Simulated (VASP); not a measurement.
# Hf8Si7O32 (a cell with a defect) in VASP: further runs

The runs below take Hf8Si7O32 (a cell with a defect) through single point, relaxation of the atoms, with PBE.

All numbers are computed with VASP 6.6.1; they aren't measurements. Logs are shortened: lines on timing, memory, paths and dates and some standing lists are left out, and cuts for length are marked.

### 1 The cell of the first run

The cell holds a defect, 47 atoms: a = 8.963 Å, b = 8.963 Å, c = 8.963 Å, α = 95.71°, β = 116.76°, γ = 116.76°.

### 2 Single point, PBE, collinear spin (atoms taken out, then relaxed in part)

File INCAR:

```
SYSTEM = Hf8Si7O32
ALGO = Normal
EDIFF = 1E-6
ENCUT = 520
GGA = PE
ISIF = 2
ISMEAR = 0
ISPIN = 2
LASPH = .TRUE.
LCHARG = .FALSE.
LMAXMIX = 4
LORBIT = 11
LREAL = Auto
LUSENCCL = .FALSE.
LWAVE = .FALSE.
MAGMOM = 0 0 0 0 0 0 0 0 0 0 0 0 0 0 0 0 0 0 0 0.25 0 0 0 0 0 0 0 0.25 0 0 0 0.25 0 0 0 0 0 0 0 0.25 0 0 0 0 0 0 0
NBANDS = 183
NELECT = 303.0
NELM = 150
PREC = Accurate
SIGMA = 0.01
```

File KPOINTS:

```
Automatic mesh
0
Gamma
  2 2 2
  0.5 0.5 0.5
```

File POSCAR:

```
Hf8Si7O32
1.0
    0.0000000000      6.6454904175     -6.0144475520
   -6.6454904175      0.0000000000      6.0144475520
    6.6454904175      0.0000000000      6.0144475520
Hf Si O
8 7 32
Direct
    0.5000000000      0.3750000000      0.3750000000
    0.0000000000      0.1129927365      0.6129927365
    0.5000000000      0.8750000000      0.8750000000
    0.0000000000      0.6370072635      0.1370072635
    0.4903535366      0.2490197839      0.7490197839
    0.0000000000     -0.0086662473      0.0009802161
    0.5096464634      0.7586662473      0.2586662473
    0.0000000000      0.5009802161      0.4913337527
    0.5000000000      0.6250000000      0.6250000000
    1.0000000000      0.3750000000      0.8750000000
    0.5000000000      0.1250000000      0.1250000000
    0.4953680775      0.0015420118      0.5015420118
    0.0000000000      0.7484579882      0.7438260657
    0.5046319225      0.5061739343      0.0061739343
    0.0000000000      0.2438260657      0.2484579882
    0.3188770175      0.8196117470      0.3196117470
    0.8132619361      0.5673127121      0.5619862945
    0.3166729170      0.3264854618      0.8264854618
    0.8132619361      0.0619862945      0.0673127121
    0.0000000000      0.6708835689      0.3685805578
    0.5045263789      0.4461086811      0.6284653198
    0.0000000000      0.1924878881      0.8798872658
    0.4954736211      0.9415823022      0.1239389409
    0.1867380639      0.2487243584      0.2540507760
    0.6833270830      0.0098125448      0.5098125448
    0.1867380639      0.7540507760      0.7487243584
    0.6811229825      0.5007347295      0.0007347295
    0.0000000000      0.8685805578      0.1708835689
    0.4954736211      0.6239389409      0.4415823022
    1.0000000000      0.3798872658      0.6924878881
    0.5045263789      0.1284653198      0.9461086811
    0.1976969889      0.0791164311      0.5791164311
    0.6823566387      0.8084176978      0.8038913189
    0.1873993777      0.5575121119      0.0575121119
    0.6823566387      0.3038913189      0.3084176978
    1.0000000000      0.2492652705      0.4303882530
    0.4946735824      0.9959492240      0.6826872879
    1.0000000000      0.7401874552      0.9235145382
    0.5053264176      0.5012756416      0.1880137055
    0.8023030111      0.8814194422      0.3814194422
    0.3176433613      0.6215346802      0.6260610591
    0.8126006223      0.3701127342      0.8701127342
    0.3176433613      0.1260610591      0.1215346802
    0.4946735824      0.1826872879      0.4959492240
    0.0000000000      0.9303882530      0.7492652705
    0.5053264176      0.6880137055      1.0012756416
    0.0000000000      0.4235145382      0.2401874552
```

Potentials or basis: VASP PAW PBE potentials, release 64 (Hf_pv, Si, O).

Launch:

```bash
$ cat potpaw_PBE.64/Hf_pv/POTCAR potpaw_PBE.64/Si/POTCAR potpaw_PBE.64/O/POTCAR > POTCAR
$ mpirun -np 1 vasp_std > vasp.out
```

OUTCAR:

```text
SYSTEM = Hf8Si7O32
   EDIFF = 1E-6
   ENCUT = 520
   GGA = PE
   ISIF = 2
   ISMEAR = 0
   ISPIN = 2
   LASPH = .TRUE.
   LORBIT = 11
   LREAL = Auto
   NELECT = 303.0
   NELM = 150
   PREC = Accurate

 ion  position               nearest neighbor table
   1  0.500  0.375  0.375-  24 2.12  44 2.12  17 2.12  39 2.12  43 2.27  35 2.27  21 2.27  29 2.27
                             9 3.01  11 3.01   7 3.67   8 3.67   6 3.67   5 3.67
   2  0.000  0.113  0.613-  40 2.07  32 2.07  36 2.14  45 2.14  18 2.21  25 2.21  22 2.43  30 2.43
                            10 3.15   5 3.51   7 3.51   8 3.75   6 3.75
   3  0.500  0.875  0.875-  26 2.12  37 2.12  19 2.12  46 2.12  41 2.27  33 2.27  23 2.27  31 2.27
                             9 3.01  11 3.01   7 3.67   6 3.67   8 3.67   5 3.67
   4  0.000  0.637  0.137-  20 2.07  28 2.07  27 2.14  16 2.14  38 2.21  47 2.21  34 2.43  42 2.43
                            10 3.15   8 3.51   6 3.51   5 3.75   7 3.75
   5  0.490  0.249  0.749-  32 1.97  31 2.15  21 2.15  42 2.19  27 2.27  18 2.29  37 2.31  44 2.31
                            12 3.01  14 3.01   2 3.51   1 3.67   3 3.67   4 3.75
   6  0.000  0.991  0.001-  28 1.97  33 2.15  43 2.15  22 2.19  45 2.27  38 2.29  24 2.31  19 2.31
                            15 3.01  13 3.01   4 3.51   1 3.67   3 3.67   2 3.75
   7  0.510  0.759  0.259-  40 1.97  29 2.15  23 2.15  34 2.19  16 2.27  25 2.29  39 2.31  46 2.31
                            14 3.01  12 3.01   2 3.51   1 3.67   3 3.67   4 3.75
   8  0.000  0.501  0.491-  20 1.97  35 2.15  41 2.15  30 2.19  36 2.27  47 2.29  26 2.31  17 2.31
                            13 3.01  15 3.01   4 3.51   3 3.67   1 3.67   2 3.75
   9  0.500  0.625  0.625-  33 1.63  41 1.63  21 1.63  29 1.63   1 3.01   3 3.01
  10  0.000  0.375  0.875-  42 1.64  34 1.64  22 1.64  30 1.64   2 3.15   4 3.15
  11  0.500  0.125  0.125-  35 1.63  43 1.63  23 1.63  31 1.63   1 3.01   3 3.01
  12  0.495  0.002  0.502-  25 1.62  16 1.63  37 1.63  44 1.63   5 3.01   7 3.01
  13  0.000  0.748  0.744-  38 1.62  45 1.63  17 1.63  26 1.63   8 3.01   6 3.01
  14  0.505  0.506  0.006-  18 1.62  27 1.63  39 1.63  46 1.63   7 3.01   5 3.01
  15  0.000  0.244  0.248-  47 1.62  36 1.63  19 1.63  24 1.63   6 3.01   8 3.01
  16  0.319  0.820  0.320-  12 1.63   4 2.14   7 2.27
  17  0.813  0.567  0.562-  13 1.63   1 2.12   8 2.31
[... 16 lines left out ...]
  34  0.187  0.558  0.058-  10 1.64   7 2.19   4 2.43
  35  0.682  0.304  0.308-  11 1.63   8 2.15   1 2.27
  36  0.000  0.249  0.430-  15 1.63   2 2.14   8 2.27
  37  0.495  0.996  0.683-  12 1.63   3 2.12   5 2.31
  38  0.000  0.740  0.924-  13 1.62   4 2.21   6 2.29
  39  0.505  0.501  0.188-  14 1.63   1 2.12   7 2.31
  40  0.802  0.881  0.381-   7 1.97   2 2.07
  41  0.318  0.622  0.626-   9 1.63   8 2.15   3 2.27
  42  0.813  0.370  0.870-  10 1.64   5 2.19   4 2.43
  43  0.318  0.126  0.122-  11 1.63   6 2.15   1 2.27
  44  0.495  0.183  0.496-  12 1.63   1 2.12   5 2.31
  45  0.000  0.930  0.749-  13 1.63   2 2.14   6 2.27
  46  0.505  0.688  0.001-  14 1.63   3 2.12   7 2.31
  47  0.000  0.424  0.240-  15 1.62   4 2.21   8 2.29

  LATTYP: Found a body centered tetragonal cell.
 ALAT       =     9.3981426770
 C/A-ratio  =     1.2799225887

  Lattice vectors:

 A1 = (   6.6454904175,   0.0000000000,  -6.0144475520)
 A2 = (  -6.6454904175,   0.0000000000,  -6.0144475520)
 A3 = (   0.0000000000,   6.6454904175,   6.0144475520)

Analysis of symmetry for initial positions (statically):
=====================================================================
 Subroutine PRICEL returns:
 Original cell was already a primitive cell.

 Routine SETGRP: Setting up the symmetry group for a
 body centered tetragonal supercell.

 Subroutine GETGRP returns: Found  8 space group operations
 (whereof  2 operations were pure point group operations)
 out of a pool of 16 trial point group operations.

The static configuration has the point symmetry C_1h.
 The point group associated with its full space group is D_2d.

Analysis of symmetry for dynamics (positions and initial velocities):
=====================================================================
 Subroutine PRICEL returns:
 Original cell was already a primitive cell.

 Routine SETGRP: Setting up the symmetry group for a
 body centered tetragonal supercell.

 Subroutine GETGRP returns: Found  8 space group operations
 (whereof  2 operations were pure point group operations)
 out of a pool of 16 trial point group operations.

The dynamic configuration has the point symmetry C_1h.
 The point group associated with its full space group is D_2d.

Analysis of structural, dynamic, and magnetic symmetry:
=====================================================================
 Subroutine PRICEL returns:
 Original cell was already a primitive cell.

[... 173 lines left out ...]
   LASPH  =      T    aspherical Exc in radial PAW
   ENCUT  =  520.0 eV  38.22 Ry    6.18 a.u.  16.67 16.67 16.67*2*pi/ulx,y,z
   NELM   =    150;   NELMIN=  2; NELMDL= -5     # of ELM steps
   EDIFF  = 0.1E-05   stopping-criterion for ELM
   LREAL  =      T    real-space projection
   EDIFFG = 0.1E-04   stopping-criterion for IOM
   NSW    =      0    number of steps for IOM
   IBRION =     -1    ionic relax: 0-MD 1-quasi-New 2-CG
   NFREE  =      0    steps in history (QN), initial steepest desc. (CG)
   ISIF   =      2    stress and relaxation
   ISYM   =      2    0-nonsym 1-usesym 2-fastsym
   POTIM  = 0.5000    time-step for ionic-motion
   TEBEG  =    0.0;   TEEND  =   0.0 temperature during run
   PSTRESS=    0.0 pullay stress
   NELECT =     303.0000    total number of electrons
   NUPDOWN=      -1.0000    fix difference up-down
   EMIN   =  10.00;   EMAX   =-10.00  energy-range for DOS
   EFERMI =   0.00;   METHOD = LEGACY
   ISMEAR =     0;   SIGMA  =   0.01  broadening in eV -4-tet -1-fermi 0-gaus
   EFERMI_NEDOS =   21; number of points for ismear=-14 and -15
   IALGO  =     38    algorithm
   IMIX   =      4    mixing-type and parameters
     AMIX     =   0.40;   BMIX     =  1.00
     AMIX_MAG =   1.60;   BMIX_MAG =  1.00
  volume/ion in A,a.u.               =      11.30        76.27
  Fermi-wavevector in a.u.,A,eV,Ry     =   1.357675  2.565633 25.079360  1.843281
  Thomas-Fermi vector in A             =   2.484573
   LORBIT       =     11    0 simple, 1 ext, 2 COOP (PROOUT), +10 PAW based schemes
   GGA     = PE    functional components
   LHFCALC =     F    Hartree Fock is set to
   AEXX    =    0.0000 exact exchange contribution
   IVDW    =     0    specifies the selected vdW correction
   LEPSILON=     F    determine dielectric tensor
   LRPA    =     F    only Hartree local field effects (RPA)
 spin polarized calculation
 Gauss-broadening in eV      SIGMA  =   0.01
  energy-cutoff  :      520.00
  volume of cell :      531.23
 maximum number of plane-waves:     14292
 NGX is ok and might be reduce to    70
   NGX = 33   NGY = 33   NGZ = 33

 number of electron     303.0000004 magnetization       0.9999999

 Free energy of the ion-electron system (eV)
  ---------------------------------------------------
  ext. energy  EPLUGINS =         0.00000000
  ---------------------------------------------------
  free energy    TOTEN  =      -404.95997847 eV

  energy without entropy =     -404.95715753  energy(sigma->0) =     -404.95856800

 E-fermi :   3.4240     XC(G=0): -10.8692

 val. band max:        3.4240135169   @ k =  -0.2500   0.2500   0.2500
 cond. band min:       3.4240347941   @ k =   0.2500   0.2500   0.2500
 fundamental gap:      0.0000212772
 Fermi energy:         3.4240240695

 spin component 1

 k-point     1 :       0.2500    0.2500    0.2500
  band No.  band energies     occupation
      1     -27.1977      1.00000
      2     -27.1977      1.00000
      3     -27.1776      1.00000
      4     -27.1723      1.00000
      5     -27.1644      1.00000
      6     -27.1587      1.00000
[... 487 lines left out ...]
    162       8.7441      0.00000
    163       8.8867      0.00000
 Fermi energy:         3.4240240695

 spin component 2

 k-point     1 :       0.2500    0.2500    0.2500
  band No.  band energies     occupation
      1     -27.1980      1.00000
      2     -27.1980      1.00000
      3     -27.1781      1.00000
      4     -27.1728      1.00000
      5     -27.1648      1.00000
      6     -27.1591      1.00000
[... 487 lines left out ...]
    162       8.7482      0.00000
    163       8.8931      0.00000
 [bands above 163 left out]

------------------------ aborting loop because EDIFF is reached ----------------------------------------

  FORCE on cell =-STRESS in cart. coord.  units (eV):
  Direction    XX          YY          ZZ          XY          YZ          ZX
  --------------------------------------------------------------------------------------
  -------------------------------------------------------------------------------------
  Total       28.9851826     28.9851826     30.7586868      0.0000000      0.0000000     -0.0000000
  in kB       87.4191971     87.4191971     92.7680788      0.0000000      0.0000000     -0.0000000
  external PRESSURE =      89.2021577 kB  Pullay stress =       0.0000000 kB

 VOLUME and BASIS-vectors are now :
 -----------------------------------------------------------------------------
  energy-cutoff  :      520.00
  volume of cell :      531.23
      direct lattice vectors                 reciprocal lattice vectors
     0.000000000  6.645490417 -6.014447552     0.000000000  0.150477984 -0.000000000
    -6.645490417  0.000000000  6.014447552    -0.075238992  0.075238992  0.083133155
     6.645490417  0.000000000  6.014447552     0.075238992  0.075238992  0.083133155

 POSITION                                       TOTAL-FORCE (eV/Angst)
 -----------------------------------------------------------------------------------
      0.00000      3.32275      1.50361        -0.000000     -0.000000      0.000000
      3.32275      0.00000      4.36640         0.000000     -0.000000     -0.095033
      0.00000      3.32275      7.51806         0.000000     -0.000000      0.000000
     -3.32275      0.00000      4.65527         0.000000     -0.000000      0.095033
      3.32275      3.25864      3.05345         0.000000     -0.012951      0.003057
     -6.58138      0.00000      5.96822         0.012951     -0.000000     -0.003057
[... 39 lines left out ...]
     -4.56371      3.35814      1.10644        -0.138947     -0.002368      0.122814
     -1.21830      0.00000      3.99180        -0.130618     -0.000000      0.142564
 -----------------------------------------------------------------------------------
    total drift:                                0.000001     -0.000004     -0.000004

  FREE ENERGIE OF THE ION-ELECTRON SYSTEM (eV)
  ---------------------------------------------------
  free  energy   TOTEN  =      -404.9599784703 eV

  energy  without entropy=     -404.9571575325  energy(sigma->0) =     -404.95856800

 total charge

# of ion       s       p       d       tot
------------------------------------------
    1        0.289   6.585   1.388   8.262
    2        0.297   6.579   1.412   8.288
    3        0.289   6.585   1.388   8.262
    4        0.297   6.579   1.412   8.288
    5        0.298   6.596   1.466   8.360
    6        0.298   6.596   1.466   8.360
[... 39 lines left out ...]
   46        1.557   3.621   0.000   5.177
   47        1.560   3.609   0.000   5.169
--------------------------------------------------
tot         57.004 175.015  11.463 243.482

 magnetization (x)

# of ion       s       p       d       tot
------------------------------------------
    1       -0.000  -0.000  -0.001  -0.001
    2        0.000   0.001  -0.006  -0.004
    3       -0.000  -0.000  -0.001  -0.001
    4        0.000   0.001  -0.006  -0.004
    5        0.000   0.004   0.000   0.005
    6        0.000   0.004   0.000   0.005
[... 39 lines left out ...]
   46        0.000   0.004   0.000   0.004
   47        0.001   0.017   0.000   0.018
--------------------------------------------------
tot          0.026   0.845  -0.013   0.858
```

Wall time 4 min (1 × NVIDIA H100 80GB with 1 thread of AMD EPYC 7R13 (Zen 3), shared host); peak memory 1.9 GiB.

What came out:

- Free energy: -404.9600 eV
- Largest force: 0.193 eV/Å
- Net moment: 1.00 μB per cell
- Site moments: Hf -0.00, +0.01 (each value once); Si +0.00; O +0.00, +0.02, +0.17, +0.01 (each value once) μB
- Valence electrons inside the program's atomic spheres: Hf 8.26, 8.29, 8.36 (each value once); Si 1.71, 1.67, 1.70 (each value once); O 5.18, 5.17, 5.04, 5.15 (each value once)

Forces in eV/Å, atoms in the order of the input:
```
Hf   0.000  0.000  0.000
Hf   0.000  0.000 -0.095
Hf   0.000  0.000  0.000
Hf   0.000  0.000  0.095
Hf   0.000 -0.013  0.003
Hf   0.013  0.000 -0.003
Hf   0.000  0.013  0.003
Hf  -0.013  0.000 -0.003
Si   0.000  0.000  0.000
Si   0.000  0.000  0.000
Si   0.000  0.000  0.000
Si   0.000 -0.013  0.023
Si  -0.013  0.000 -0.023
Si   0.000  0.013  0.023
Si   0.013  0.000 -0.023
O    0.000 -0.131 -0.124
O    0.002 -0.139 -0.123
O    0.000 -0.131 -0.143
O   -0.002 -0.139 -0.123
O    0.064  0.000 -0.127
O    0.129 -0.008 -0.132
O    0.123  0.000 -0.099
O    0.129  0.008 -0.132
O   -0.002  0.139 -0.123
O    0.000  0.131 -0.143
O    0.002  0.139 -0.123
O    0.000  0.131 -0.124
O   -0.064  0.000 -0.127
O   -0.129  0.008 -0.132
O   -0.123  0.000 -0.099
O   -0.129 -0.008 -0.132
O    0.000  0.064  0.127
O    0.008  0.129  0.132
O    0.000  0.123  0.099
O   -0.008  0.129  0.132
O    0.131  0.000  0.124
O    0.139  0.002  0.123
O    0.131  0.000  0.143
O    0.139 -0.002  0.123
O    0.000 -0.064  0.127
O   -0.008 -0.129  0.132
O    0.000 -0.123  0.099
O    0.008 -0.129  0.132
O   -0.139  0.002  0.123
O   -0.131  0.000  0.124
O   -0.139 -0.002  0.123
O   -0.131  0.000  0.143
```

Levels at points of the mesh, in eV from the Fermi level:
Spin up:
| k point | band 148 | band 149 | band 150 | band 151 | band 152 | band 153 | band 154 | band 155 | band 156 | band 157 |
| --- | --- | --- | --- | --- | --- | --- | --- | --- | --- | --- |
| (0.25, 0.25, 0.25) | -0.58 | -0.54 | -0.49 | -0.45 | -0.45 | 4.52 | 4.52 | 4.83 | 4.90 | 5.11 |
Spin down:
| k point | band 150 | band 151 | band 152 | band 153 | band 154 | band 155 |
| --- | --- | --- | --- | --- | --- | --- |
| (0.25, 0.25, 0.25) | -0.04 | 0.00 | 0.00 | 4.52 | 4.52 | 4.83 |

Caveat: the k points lie up to 0.42 Å⁻¹ apart; the cell carries a net charge on a neutralising background, which shifts energy and pressure; the cell differs from its parent crystal (atoms taken out, then relaxed in part); the cell is charged against a uniform background, so pressure and absolute levels hang on convention; spin-orbit coupling is left out, which moves the levels of the heavy elements.

### 3 Single point, PBE, collinear spin (atoms taken out, then relaxed in part)

File INCAR:

```
SYSTEM = Hf8Si7O32
PREC = Accurate ; ENCUT = 520
EDIFF = 1E-6 ; ISMEAR = 0
SIGMA = 0.01 ; LREAL = Auto
LASPH = .TRUE. ; NELM = 150
ALGO = Normal ; ISIF = 2
LWAVE = .FALSE. ; LCHARG = .FALSE.
ISPIN = 2 ; MAGMOM = 0 0 0 0 0 0 0 0 0 0 0 0 0 0 0 0 0 0 0 0.75 0 0 0 0 0 0 0 0.75 0 0 0 0.75 0 0 0 0 0 0 0 0.75 0 0 0 0 0 0 0
LORBIT = 11 ; LMAXMIX = 4
GGA = PE ; NELECT = 303.0
NBANDS = 183 ; LUSENCCL = .FALSE.
```

KPOINTS is that of step 2.

POSCAR is that of step 2.

Potentials or basis: VASP PAW PBE potentials, release 64 (Hf_pv, Si, O).

Launch:

```bash
$ cat potpaw_PBE.64/Hf_pv/POTCAR potpaw_PBE.64/Si/POTCAR potpaw_PBE.64/O/POTCAR > POTCAR
$ mpirun -np 1 vasp_std > vasp.out
```

Run time: 4.1 min. Hardware: 1 × NVIDIA H100 80GB with 1 thread of AMD EPYC 7R13 (Zen 3), shared host; peak memory 1.9 GiB.

Results (log left out):

```
Free energy                                           : -404.9600 eV
Largest force                                         : 0.193 eV/Å
Net moment                                            : 1.00 μB per cell
Site moments                                          : Hf -0.00, +0.01 (each value once); Si +0.00; O +0.00, +0.02, +0.17, +0.01 (each value once) μB
Valence electrons inside the program's atomic spheres : Hf 8.26, 8.29, 8.36 (each value once); Si 1.71, 1.67, 1.70 (each value once); O 5.18, 5.17, 5.04, 5.15 (each value once)
```

Forces on the atoms (eV/Å):
```
Hf   0.000  0.000  0.000
Hf   0.000  0.000 -0.095
Hf   0.000  0.000  0.000
Hf   0.000  0.000  0.095
Hf   0.000 -0.013  0.003
Hf   0.013  0.000 -0.003
Hf   0.000  0.013  0.003
Hf  -0.013  0.000 -0.003
Si   0.000  0.000  0.000
Si   0.000  0.000  0.000
Si   0.000  0.000  0.000
Si   0.000 -0.013  0.023
Si  -0.013  0.000 -0.023
Si   0.000  0.013  0.023
Si   0.013  0.000 -0.023
O    0.000 -0.131 -0.125
O    0.002 -0.139 -0.123
O    0.000 -0.131 -0.143
O   -0.002 -0.139 -0.123
O    0.064  0.000 -0.128
O    0.129 -0.008 -0.132
O    0.124  0.000 -0.099
O    0.129  0.008 -0.132
O   -0.002  0.139 -0.123
O    0.000  0.131 -0.143
O    0.002  0.139 -0.123
O    0.000  0.131 -0.125
O   -0.064  0.000 -0.128
O   -0.129  0.008 -0.132
O   -0.124  0.000 -0.099
O   -0.129 -0.008 -0.132
O    0.000  0.064  0.128
O    0.008  0.129  0.132
O    0.000  0.124  0.099
O   -0.008  0.129  0.132
O    0.131  0.000  0.125
O    0.139  0.002  0.123
O    0.131  0.000  0.143
O    0.139 -0.002  0.123
O    0.000 -0.064  0.128
O   -0.008 -0.129  0.132
O    0.000 -0.124  0.099
O    0.008 -0.129  0.132
O   -0.139  0.002  0.123
O   -0.131  0.000  0.125
O   -0.139 -0.002  0.123
O   -0.131  0.000  0.143
```

Levels at points of the mesh, in eV from the Fermi level:
Spin up:
| k point | band 149 | band 150 | band 151 | band 152 | band 153 | band 154 | band 155 | band 156 |
| --- | --- | --- | --- | --- | --- | --- | --- | --- |
| (0.25, 0.25, 0.25) | -0.54 | -0.49 | -0.45 | -0.45 | 4.52 | 4.52 | 4.83 | 4.90 |
Spin down:
```
           k point  band 149  band 150  band 151  band 152  band 153  band 154  band 155  band 156
(0.25, 0.25, 0.25)     -0.44     -0.04      0.00      0.00      4.52      4.52      4.83      4.90
```

Caveat: the k points lie up to 0.42 Å⁻¹ apart; the cell carries a net charge on a neutralising background, which shifts energy and pressure; the cell differs from its parent crystal (atoms taken out, then relaxed in part); the cell is charged against a uniform background, so pressure and absolute levels hang on convention; spin-orbit coupling is left out, which moves the levels of the heavy elements.

[end of part 1 of 2]
